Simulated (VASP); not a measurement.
Zr3MoSeS (an interface model), 6 atoms in the cell. The cell holds layers of an interface, 6 atoms: a = 3.203 Å, b = 3.203 Å, c = 25.506 Å, α = 90.00°, β = 90.00°, γ = 120.00°. 

| Quantity | Value |
| --- | --- |
| Program | VASP 6.6.1 |
| Task | single point |
| Functional | PBEsol |
| Potentials or basis | VASP PAW PBE potentials, release 64 (Zr_sv, S, Mo_sv, Se) |
| Cutoff | 400 eV |
| k mesh | 8 × 8 × 1 |
| Occupations | methfessel-paxton, width 0.1 eV |
| Spin | no spin polarisation |
| Dipole correction | yes |
| Further INCAR settings | ALGO = Normal; EDIFF = 1e-06; NBANDS = 40; NELMDL = -8 |

Potentials or basis: VASP PAW PBE potentials, release 64 (Zr_sv, S, Mo_sv, Se).

The run is started by

```bash
$ cat potpaw_PBE.64/Zr_sv/POTCAR potpaw_PBE.64/S/POTCAR potpaw_PBE.64/Mo_sv/POTCAR potpaw_PBE.64/Se/POTCAR > POTCAR
$ mpirun -np 1 vasp_std > vasp.out
```

Hardware: 1 thread of Intel Xeon 8481C (shared host).

How long does it take, and how much memory?

It took 3.2 min on 1 thread of Intel Xeon 8481C, on a shared host, peak memory 0.33 GiB. Counts: scf iterations 39, k points 10.
